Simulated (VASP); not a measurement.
# Bi in VASP: notebook

Runs on Bi. Level: PBEsol. Tasks: single point, relaxation of cell and atoms.

All numbers are computed with VASP 6.6.1; they aren't measurements. Logs are shortened: lines on timing, memory, paths and dates and some standing lists are left out, and cuts for length are marked.

## 1. The cell of the first run

The typed cell holds 1 atom: a = 3.222 Å, b = 3.222 Å, c = 3.222 Å, α = 90.07°, β = 90.07°, γ = 90.07°.

## 2. Single point, PBEsol

Contents of INCAR:

```
PREC     = Accurate       # precision mode
ENCUT    = 500            # plane-wave cutoff, eV
EDIFF    = 1E-6           # SCF threshold, eV
ISMEAR   = 0              # smearing method
SIGMA    = 0.1            # smearing width, eV
LREAL    = False          # projectors in reciprocal space
LASPH    = True           # aspherical terms in the spheres
NELM     = 120            # most SCF steps
ALGO     = Normal         # electronic algorithm
ISIF     = 2              # what is computed and relaxed
LWAVE    = False          # write WAVECAR
LCHARG   = False          # write CHGCAR
GGA      = PS             # functional
NBANDS   = 14             # bands
GGA_COMPAT= False
```

Contents of KPOINTS:

```
Automatic mesh
0
Gamma
  18 18 18
```

Contents of POSCAR:

```
Bi
1.0
    2.2796269236      1.3161432180      1.8580020294
   -2.2796269236      1.3161432180      1.8580020294
    0.0000000000     -2.6322864360      1.8580020295
Bi
1
Direct
    0.0000000000      0.0000000000      0.0000000000
```

Potentials or basis: VASP PAW PBE potentials, release 64 (Bi_d).

Launch:

```sh
> cat potpaw_PBE.64/Bi_d/POTCAR > POTCAR
> mpirun -np 1 vasp_std > vasp.out
```

OUTCAR:

```text
PREC = Accurate
   ENCUT = 500
   EDIFF = 1E-6
   ISMEAR = 0
   LREAL = False
   LASPH = True
   NELM = 120
   ISIF = 2
   GGA = PS

 ion  position               nearest neighbor table
   1  0.000  0.000  0.000-

  LATTYP: Found a trigonal (rhomboedric) cell.
 ALAT       =     3.2219719773
 COS(alpha) =    -0.0011843056

  Lattice vectors:

 A1 = (   2.2796269236,   1.3161432180,   1.8580020294)
 A2 = (  -2.2796269236,   1.3161432180,   1.8580020294)
 A3 = (   0.0000000000,  -2.6322864360,   1.8580020295)

Analysis of symmetry for initial positions (statically):
=====================================================================
 Subroutine PRICEL returns:
 Original cell was already a primitive cell.

 Routine SETGRP: Setting up the symmetry group for a
 trigonal (rhombohedral) supercell.

 Subroutine GETGRP returns: Found 12 space group operations
 (whereof 12 operations were pure point group operations)
 out of a pool of 12 trial point group operations.

The static configuration has the point symmetry D_3d.

Analysis of symmetry for dynamics (positions and initial velocities):
=====================================================================
 Subroutine PRICEL returns:
 Original cell was already a primitive cell.

 Routine SETGRP: Setting up the symmetry group for a
 trigonal (rhombohedral) supercell.

 Subroutine GETGRP returns: Found 12 space group operations
 (whereof 12 operations were pure point group operations)
 out of a pool of 12 trial point group operations.

The dynamic configuration has the point symmetry D_3d.

 Subroutine INISYM returns: Found 12 space group operations
 (whereof 12 operations are pure point group operations),
 and found     1 'primitive' translations

----------------------------------------------------------------------------------------

                                     Primitive cell

  volume of cell :      33.4476

  direct lattice vectors                    reciprocal lattice vectors
     2.279626924  1.316143218  1.858002029     0.219334135  0.126632622  0.179404182
    -2.279626924  1.316143218  1.858002029    -0.219334135  0.126632622  0.179404182
     0.000000000 -2.632286436  1.858002029     0.000000000 -0.253265244  0.179404182

  length of vectors
     3.221971977  3.221971977  3.221971977     0.310369367  0.310369367  0.310369367

  position of ions in fractional coordinates (direct lattice)
     0.000000000  0.000000000  0.000000000

  ion indices of the primitive-cell ions
   primitive index   ion index
                 1           1

----------------------------------------------------------------------------------------

 KPOINTS: Automatic mesh

Automatic generation of k-mesh.
 Grid dimensions read from file:
 generate k-points for:   18   18   18

 Generating k-lattice:

  Cartesian coordinates                     Fractional coordinates (reciprocal lattice)
     0.012185230  0.007035146  0.009966899     0.055555556  0.000000000  0.000000000
    -0.012185230  0.007035146  0.009966899     0.000000000  0.055555556  0.000000000
     0.000000000 -0.014070291  0.009966899     0.000000000  0.000000000  0.055555556

  Length of vectors
     0.017242743  0.017242743  0.017242743

  Shift w.r.t. Gamma in fractional coordinates (k-lattice)
     0.000000000  0.000000000  0.000000000

 Subroutine IBZKPT returns following result:
 ===========================================

 Found    580 irreducible k-points:

 Following reciprocal coordinates:
            Coordinates               Weight
  0.000000  0.000000  0.000000      1.000000
  0.055556  0.000000  0.000000      6.000000
  0.111111  0.000000  0.000000      6.000000
  0.166667  0.000000  0.000000      6.000000
  0.222222  0.000000  0.000000      6.000000
  0.277778  0.000000 -0.000000      6.000000
[... 16 lines left out ...]
 -0.277778  0.055556  0.000000     12.000000
 -0.222222  0.055556  0.000000     12.000000
 [... further k-points ...]
   k-points           NKPTS =    580   k-points in BZ     NKDIM =    580   number of bands    NBANDS=     14
   number of dos      NEDOS =    301   number of ions     NIONS =      1
   total plane-waves  NPLWV =  13824
   dimension x,y,z NGX =    24 NGY =   24 NGZ =   24
   dimension x,y,z NGXF=    48 NGYF=   48 NGZF=   48
   ions per type =               1
   NGX,Y,Z   is equivalent  to a cutoff of  12.38, 12.38, 12.38 a.u.
   NGXF,Y,Z  is equivalent  to a cutoff of  24.77, 24.77, 24.77 a.u.
 SYSTEM =  unknown system
   PREC   = accura    normal or accurate (medium, high low for compatibility)
   ISTART =      0    job   : 0-new  1-cont  2-samecut
   ICHARG =      2    charge: 1-file 2-atom 10-const
   ISPIN  =      1    spin polarized calculation?
   LNONCOLLINEAR =      F non collinear calculations
   LSORBIT =      F    spin-orbit coupling
   LASPH  =      T    aspherical Exc in radial PAW
   ENCUT  =  500.0 eV  36.75 Ry    6.06 a.u.   5.87  5.87  5.87*2*pi/ulx,y,z
   NELM   =    120;   NELMIN=  2; NELMDL= -5     # of ELM steps
   EDIFF  = 0.1E-05   stopping-criterion for ELM
   LREAL  =      F    real-space projection
   EDIFFG = 0.1E-04   stopping-criterion for IOM
   NSW    =      0    number of steps for IOM
   IBRION =     -1    ionic relax: 0-MD 1-quasi-New 2-CG
   NFREE  =      0    steps in history (QN), initial steepest desc. (CG)
   ISIF   =      2    stress and relaxation
   ISYM   =      2    0-nonsym 1-usesym 2-fastsym
   POTIM  = 0.5000    time-step for ionic-motion
   TEBEG  =    0.0;   TEEND  =   0.0 temperature during run
   PSTRESS=    0.0 pullay stress
   NELECT =      15.0000    total number of electrons
   NUPDOWN=      -1.0000    fix difference up-down
   EMIN   =  10.00;   EMAX   =-10.00  energy-range for DOS
   EFERMI =   0.00;   METHOD = LEGACY
   ISMEAR =     0;   SIGMA  =   0.10  broadening in eV -4-tet -1-fermi 0-gaus
   EFERMI_NEDOS =   21; number of points for ismear=-14 and -15
   IALGO  =     38    algorithm
   IMIX   =      4    mixing-type and parameters
     AMIX     =   0.40;   BMIX     =  1.00
     AMIX_MAG =   1.60;   BMIX_MAG =  1.00
  volume/ion in A,a.u.               =      33.45       225.72
  Fermi-wavevector in a.u.,A,eV,Ry     =   1.253094  2.368005 21.364489  1.570246
  Thomas-Fermi vector in A             =   2.386964
   LORBIT       =      0    0 simple, 1 ext, 2 COOP (PROOUT), +10 PAW based schemes
   GGA     = PS    functional components
   LHFCALC =     F    Hartree Fock is set to
   AEXX    =    0.0000 exact exchange contribution
   IVDW    =     0    specifies the selected vdW correction
   LEPSILON=     F    determine dielectric tensor
   LRPA    =     F    only Hartree local field effects (RPA)
 non-spin polarized calculation
 Gauss-broadening in eV      SIGMA  =   0.10
  energy-cutoff  :      500.00
  volume of cell :       33.45
 maximum number of plane-waves:       876
   NGX = 11   NGY = 11   NGZ = 11

 number of electron      15.0000009 magnetization

 Free energy of the ion-electron system (eV)
  ---------------------------------------------------
  ext. energy  EPLUGINS =         0.00000000
  ---------------------------------------------------
  free energy    TOTEN  =        -4.27866871 eV

  energy without entropy =       -4.27686330  energy(sigma->0) =       -4.27776600

 E-fermi :   6.7234     XC(G=0):  -9.9702

 val. band max:        6.7206351275   @ k =  -0.3889  -0.4444   0.3333
 cond. band min:       6.7898968732   @ k =   0.1667   0.0000   0.0000
 fundamental gap:      0.0692617457
 Fermi energy:         6.7234427115

 k-point     1 :       0.0000    0.0000    0.0000
  band No.  band energies     occupation
      1     -16.1848      2.00000
      2     -16.1848      2.00000
      3     -15.8295      2.00000
      4     -15.8295      2.00000
      5     -15.8295      2.00000
      6      -6.5712      2.00000
      7       9.9420      0.00000
      8       9.9492      0.00000
      9       9.9492      0.00000
     10      13.1192      0.00000
     11      14.6430      0.00000
     12      14.6430      0.00000
     13      23.7739      0.00000
     14      23.7983      0.00000

 k-point     2 :       0.0556    0.0000    0.0000
  band No.  band energies     occupation
      1     -16.1844      2.00000
      2     -16.1760      2.00000
      3     -15.8323      2.00000
      4     -15.8323      2.00000
      5     -15.8292      2.00000
      6      -6.5314      2.00000
      7       9.3447      0.00000
      8       9.9894      0.00000
      9       9.9942      0.00000
     10      13.3781      0.00000
     11      14.6731      0.00000
     12      15.0923      0.00000
     13      23.4919      0.00000
     14      23.7136      0.00000

 k-point     3 :       0.1111    0.0000    0.0000
  band No.  band energies     occupation
      1     -16.1831      2.00000
      2     -16.1505      2.00000
      3     -15.8403      2.00000
      4     -15.8403      2.00000
      5     -15.8286      2.00000
      6      -6.4129      2.00000
      7       8.1264      0.00000
      8      10.1221      0.00000
      9      10.1269      0.00000
     10      13.6737      0.00000
     11      14.7635      0.00000
     12      16.3339      0.00000
     13      22.7335      0.00000
     14      23.3912      0.00000
[... 324 lines left out ...]
 k-point    23 :      -0.2778    0.0556    0.0000
  band No.  band energies     occupation
      1     -16.1692      2.00000
      2     -16.0096      2.00000
      3     -15.8868      2.00000
      4     -15.8833      2.00000
      5     -15.8278      2.00000
      6      -5.5971      2.00000
      7       4.3240      2.00000
      8      10.3541      0.00000
      9      10.9904      0.00000
     10      14.7867      0.00000
     11      15.7565      0.00000
     12      19.1997      0.00000
     13      20.2082      0.00000
     14      21.0382      0.00000

 k-point    24 :      -0.2222    0.0556    0.0000
  band No.  band energies     occupation
      1     -16.1719      2.00000
      2     -16.0606      2.00000
      3     -15.8708      2.00000
      4     -15.8673      2.00000
      5     -15.8291      2.00000
      6      -5.9161      2.00000
      7       5.5303      2.00000
      8      10.0229      0.00000
      9      10.6632      0.00000
     10      14.4733      0.00000
     11      15.5076      0.00000
     12      19.6343      0.00000
     13      20.2873      0.00000
     14      21.2817      0.00000

 [... further k-points ...]
[... 5 lines left out ...]
  --------------------------------------------------------------------------------------
  -------------------------------------------------------------------------------------
  Total       -0.0078410     -0.0078410      0.0007349     -0.0000000      0.0000000      0.0000000
  in kB       -0.3755909     -0.3755909      0.0352031     -0.0000000      0.0000000      0.0000000
  external PRESSURE =      -0.2386596 kB  Pullay stress =       0.0000000 kB

 VOLUME and BASIS-vectors are now :
 -----------------------------------------------------------------------------
  energy-cutoff  :      500.00
  volume of cell :       33.45
      direct lattice vectors                 reciprocal lattice vectors
     2.279626924  1.316143218  1.858002029     0.219334135  0.126632622  0.179404182
    -2.279626924  1.316143218  1.858002029    -0.219334135  0.126632622  0.179404182
     0.000000000 -2.632286436  1.858002029     0.000000000 -0.253265244  0.179404182

 POSITION                                       TOTAL-FORCE (eV/Angst)
 -----------------------------------------------------------------------------------
      0.00000      0.00000      0.00000         0.000000      0.000000      0.000000
 -----------------------------------------------------------------------------------
    total drift:                                0.000000     -0.000000      0.000000

  FREE ENERGIE OF THE ION-ELECTRON SYSTEM (eV)
  ---------------------------------------------------
  free  energy   TOTEN  =        -4.2786687089 eV

  energy  without entropy=       -4.2768632966  energy(sigma->0) =       -4.27776600
```

It took 91 s on 1 thread of Intel Xeon 8481C, shared host; peak memory 0.32 GiB.

What came out:

| Item | Value |
| --- | --- |
| Free energy | -4.2787 eV |
| Pressure | 0.0 GPa |
| Band gap on the k mesh | zero (an odd number of electrons rules out a gap without spin polarisation) |

Caveat: the PAW data sets were made with another functional, which shifts forces and pressure a little; spin-orbit coupling is left out, which moves the levels of the heavy elements.

[end of part 1 of 2]

The gap in the log of VASP goes by the Fermi energy; the results here count the filled bands.